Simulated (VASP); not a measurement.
# AcC (P6_3mc) in VASP: a series of runs, part 2 of 2

VASP 6.6.1.

### 3 Relaxation of shape and atoms at fixed volume, PBEsol (24.37 Å³/atom)

This run uses another cell than the first one, of 24.37 Å³/atom.

INCAR reads:

```
  ALGO = Normal
  EDIFF = 1E-7
  EDIFFG = -0.01
  ENCUT = 600
  GGA = PS
  GGA_COMPAT = False
  IBRION = 2
  ISIF = 4
  ISMEAR = 0
  LASPH = True
  LCHARG = False
  LMAXMIX = 6
  LREAL = False
  LWAVE = False
  NELM = 200
  NELMIN = 4
  NSW = 60
  PREC = Accurate
  SIGMA = 0.05
```

KPOINTS reads:

```
k-points
0
Gamma
  8 8 6
```

POSCAR reads:

```
AcC
1.0
    4.3549509477      0.0000000000      0.0000000000
   -2.1774754738      3.7714981529      0.0000000000
    0.0000000000      0.0000000000      5.9351265777
Ac C
2 2
Direct
    0.6666666667      0.3333333333      0.0627104210
    0.3333333333      0.6666666667      0.5627104210
    0.6666666667      0.3333333333      0.5624895790
    0.3333333333      0.6666666667      0.0624895790
```

Potentials or basis: VASP PAW PBE potentials, release 64 (Ac, C).

On the command line:

```
$ cat potpaw_PBE.64/Ac/POTCAR potpaw_PBE.64/C/POTCAR > POTCAR
$ mpirun -np 1 vasp_std > vasp.out
```

OUTCAR:

```text
EDIFF = 1E-7
   EDIFFG = -0.01
   ENCUT = 600
   GGA = PS
   IBRION = 2
   ISIF = 4
   ISMEAR = 0
   LASPH = True
   LREAL = False
   NELM = 200
   NELMIN = 4
   NSW = 60
   PREC = Accurate

 ion  position               nearest neighbor table
   1  0.667  0.333  0.063-   4 2.51   4 2.51   4 2.51
   2  0.333  0.667  0.563-   3 2.51   3 2.51   3 2.51
   3  0.667  0.333  0.562-   2 2.51   2 2.51   2 2.51
   4  0.333  0.667  0.062-   1 2.51   1 2.51   1 2.51

  LATTYP: Found a hexagonal cell.
 ALAT       =     4.3549509477
 C/A-ratio  =     1.3628457930

  Lattice vectors:

 A1 = (   4.3549509477,   0.0000000000,   0.0000000000)
 A2 = (  -2.1774754738,   3.7714981529,   0.0000000000)
 A3 = (   0.0000000000,   0.0000000000,   5.9351265777)

Analysis of symmetry for initial positions (statically):
=====================================================================
 Subroutine PRICEL returns:
 Original cell was already a primitive cell.

 Routine SETGRP: Setting up the symmetry group for a
 hexagonal supercell.

 Subroutine GETGRP returns: Found 12 space group operations
 (whereof  6 operations were pure point group operations)
 out of a pool of 24 trial point group operations.
[... 178 lines left out ...]
  -------------------------------------------------------------------------------------
  Total        1.1210327      1.1210327      0.7303042      0.0000000     -0.0000000      0.0000000
  in kB       18.4247548     18.4247548     12.0029288      0.0000000     -0.0000000      0.0000000
  external PRESSURE =      16.2841462 kB  Pullay stress =       0.0000000 kB
[... 63 lines left out ...]
--------------------------------------- Ionic step        3  -------------------------------------------

 number of electron      30.0000001 magnetization

 Free energy of the ion-electron system (eV)
  ---------------------------------------------------
  ext. energy  EPLUGINS =         0.00000000
  ---------------------------------------------------
  free energy    TOTEN  =       -25.89147150 eV

  energy without entropy =      -25.88789698  energy(sigma->0) =      -25.88968424

 E-fermi :   5.4809     XC(G=0):  -9.9755

 val. band max:        5.4613568179   @ k =   0.2500   0.0000   0.0000
 cond. band min:       5.4914583720   @ k =   0.2500   0.1250   0.1667
 fundamental gap:      0.0301015541
 Fermi energy:         5.4809158014

 k-point     1 :       0.0000    0.0000    0.0000
  band No.  band energies     occupation
      1     -28.3822      2.00000
      2     -28.2340      2.00000
      3      -9.1115      2.00000
      4      -8.3469      2.00000
      5      -8.3469      2.00000
      6      -7.9553      2.00000
[... 505 lines left out ...]
      6      -8.1866      2.00000
[... 11 lines left out ...]
     18       8.1587      0.00000
     19       8.4064      0.00000

 [... further k-points ...]

------------------------ aborting loop because EDIFF is reached ----------------------------------------

  FORCE on cell =-STRESS in cart. coord.  units (eV):
  Direction    XX          YY          ZZ          XY          YZ          ZX
  --------------------------------------------------------------------------------------
  -------------------------------------------------------------------------------------
  Total        0.9568884      0.9568884      0.9062714      0.0000000      0.0000000      0.0000000
  in kB       15.7269571     15.7269571     14.8950412      0.0000000      0.0000000      0.0000000
  external PRESSURE =      15.4496518 kB  Pullay stress =       0.0000000 kB
[... 19 lines left out ...]
  FREE ENERGIE OF THE ION-ELECTRON SYSTEM (eV)
  ---------------------------------------------------
  free  energy   TOTEN  =       -25.8914714952 eV

  energy  without entropy=      -25.8878969849  energy(sigma->0) =      -25.88968424

 reached required accuracy - stopping structural energy minimisation
```

Run time: 5.9 min. Hardware: 1 thread of Intel Xeon 8259CL, shared host; peak memory 0.32 GiB.

Results:

```yaml
Free_energy: -25.8915 eV
Energy_gained_by_relaxing: 0.2 meV/atom
Ionic_steps: 3
Pressure_after_relaxing: 1.5 GPa
Band_gap_on_the_k_mesh: zero (bands 15 and 16 overlap by 1.95 eV)
```

Forces on the atoms (eV/Å):
```
Ac   0.000  0.000 -0.002
Ac   0.000  0.000 -0.002
C    0.000  0.000  0.002
C    0.000  0.000  0.002
```

Step by step:
```
step  energy change (eV)  largest force (eV/Å)  pressure (GPa)  volume (Å³)
   1              0.0000                0.0033            1.63        97.48
   2             -0.0008                0.0026            1.57        97.48
   3             -0.0009                0.0023            1.54        97.48
```

Final structure:
```xyz
4
Lattice="4.3644 0.0000 0.0000 -2.1822 3.7797 0.0000 0.0000 0.0000 5.9095" Properties=species:S:1:pos:R:3 pbc="T T T"
Ac    2.1822    1.2599    0.3704
Ac    0.0000    2.5198    3.3251
C     2.1822    1.2599    3.3243
C     0.0000    2.5198    0.3695
```

Caveat: the PAW data sets were made with another functional, which shifts forces and pressure a little; spin-orbit coupling is left out, which moves the levels of the heavy elements.

### 4 Relaxation of shape and atoms at fixed volume, PBEsol (24.67 Å³/atom)

This run uses another cell than the first one, of 24.67 Å³/atom.

INCAR reads:

```
SYSTEM = AcC
PREC = Accurate
ENCUT = 600
EDIFF = 1E-7
ISMEAR = 0
SIGMA = 0.05
LREAL = .FALSE.
LASPH = .TRUE.
NELM = 200
ALGO = Normal
ISIF = 4
LWAVE = .FALSE.
LCHARG = .FALSE.
GGA = PS
IBRION = 2
NSW = 60
EDIFFG = -0.01
GGA_COMPAT = .FALSE.
NELMIN = 4
LMAXMIX = 6
```

KPOINTS reads:

```
Automatic mesh
0
G
  8 8 6
  0 0 0
```

POSCAR reads:

```
AcC
1.0
    4.3801053931      0.0000000000      0.0000000000
   -2.1900526965      3.7932825417      0.0000000000
    0.0000000000      0.0000000000      5.9396960226
Ac C
2 2
Direct
    0.6666666667      0.3333333333      0.0625394424
    0.3333333333      0.6666666667      0.5625394424
    0.6666666667      0.3333333333      0.5626605576
    0.3333333333      0.6666666667      0.0626605576
```

Potentials or basis: VASP PAW PBE potentials, release 64 (Ac, C).

On the command line:

```
$ cat potpaw_PBE.64/Ac/POTCAR potpaw_PBE.64/C/POTCAR > POTCAR
$ mpirun -np 1 vasp_std > vasp.out
```

OUTCAR:

```text
SYSTEM = AcC
   PREC = Accurate
   ENCUT = 600
   EDIFF = 1E-7
   ISMEAR = 0
   LREAL = .FALSE.
   LASPH = .TRUE.
   NELM = 200
   ISIF = 4
   GGA = PS
   IBRION = 2
   NSW = 60
   EDIFFG = -0.01
   NELMIN = 4

 ion  position               nearest neighbor table
   1  0.667  0.333  0.063-   4 2.53   4 2.53   4 2.53
   2  0.333  0.667  0.563-   3 2.53   3 2.53   3 2.53
   3  0.667  0.333  0.563-   2 2.53   2 2.53   2 2.53
   4  0.333  0.667  0.063-   1 2.53   1 2.53   1 2.53

[... 733 lines left out ...]
  --------------------------------------------------------------------------------------
  -------------------------------------------------------------------------------------
  Total        0.3511922      0.3511922      0.4037133      0.0000000      0.0000000      0.0000000
  in kB        5.7015305      5.7015305      6.5541998      0.0000000      0.0000000      0.0000000
  external PRESSURE =       5.9857536 kB  Pullay stress =       0.0000000 kB

 VOLUME and BASIS-vectors are now :
 -----------------------------------------------------------------------------
  energy-cutoff  :      600.00
  volume of cell :       98.69
      direct lattice vectors                 reciprocal lattice vectors
     4.380105393  0.000000000  0.000000000     0.228305009  0.131811958  0.000000000
    -2.190052697  3.793282542  0.000000000     0.000000000  0.263623916  0.000000000
     0.000000000  0.000000000  5.939696023     0.000000000  0.000000000  0.168358784

 POSITION                                       TOTAL-FORCE (eV/Angst)
 -----------------------------------------------------------------------------------
      2.19005      1.26443      0.37147         0.000000     -0.000000      0.001819
     -0.00000      2.52886      3.34131        -0.000000      0.000000      0.001819
      2.19005      1.26443      3.34203        -0.000000      0.000000     -0.001819
     -0.00000      2.52886      0.37218         0.000000     -0.000000     -0.001819
 -----------------------------------------------------------------------------------
    total drift:                                0.000000     -0.000000     -0.000012

  FREE ENERGIE OF THE ION-ELECTRON SYSTEM (eV)
  ---------------------------------------------------
  free  energy   TOTEN  =       -25.8997497174 eV

  energy  without entropy=      -25.8963078873  energy(sigma->0) =      -25.89802880

 reached required accuracy - stopping structural energy minimisation
```

CONTCAR:

```text
AcC
   1.00000000000000
     4.3801053931000000    0.0000000000000000    0.0000000000000000
    -2.1900526965000000    3.7932825417000000    0.0000000000000000
     0.0000000000000000    0.0000000000000000    5.9396960225999997
  Ac              C
     2     2
Direct
     0.6666666667000030    0.3333333332999970    0.0625394424000021
     0.3333333332999970    0.6666666667000030    0.5625394424000021
     0.6666666667000030    0.3333333332999970    0.5626605575999974
     0.3333333332999970    0.6666666667000030    0.0626605575999974

  0.00000000E+00  0.00000000E+00  0.00000000E+00
  0.00000000E+00  0.00000000E+00  0.00000000E+00
  0.00000000E+00  0.00000000E+00  0.00000000E+00
  0.00000000E+00  0.00000000E+00  0.00000000E+00
```

It took 3.1 min on 1 thread of Intel Xeon 8259CL, shared host; peak memory 0.31 GiB.

Results:

```
Free energy             : -25.8997 eV
Pressure after relaxing : 0.6 GPa
Band gap on the k mesh  : zero (bands 15 and 16 overlap by 1.91 eV)
```

Final structure:
```
Ac C
1.0
     4.38011    0.00000    0.00000
    -2.19005    3.79328    0.00000
     0.00000    0.00000    5.93970
Ac C
2 2
Cartesian
  2.1901 1.2644 0.3715
  0.0000 2.5289 3.3413
  2.1901 1.2644 3.3420
  0.0000 2.5289 0.3722
```

Caveat: the PAW data sets were made with another functional, which shifts forces and pressure a little; spin-orbit coupling is left out, which moves the levels of the heavy elements.

### 5 Overview

```csv
task,cell,cutoff (eV),gap on the mesh (eV),pressure (GPa)
single point,"a = 4.369, b = 4.369, c = 5.924 Å, angles 90.0, 90.0, 120.0°, 4 atoms",520,none,1.2
relaxation of shape and atoms at fixed volume,"relaxed from a = 4.355, b = 4.355, c = 5.935 Å, angles 90.0, 90.0, 120.0°, 4 atoms",600,none,1.5
relaxation of shape and atoms at fixed volume,"relaxed from a = 4.380, b = 4.380, c = 5.940 Å, angles 90.0, 90.0, 120.0°, 4 atoms",600,none,0.6
```

Alike in all rows: level PBEsol; potentials or basis VASP PAW PBE potentials, release 64 (Ac, C); no spin polarisation; k mesh 8 × 8 × 6; smearing gaussian 0.05 eV.

Caveats: the PAW data sets were made with another functional, which shifts forces and pressure a little; spin-orbit coupling is left out, which moves the levels of the heavy elements.

Absolute energies hang on the potentials; compare differences alone.

The gap in the log of VASP goes by the Fermi energy; the results here count the filled bands.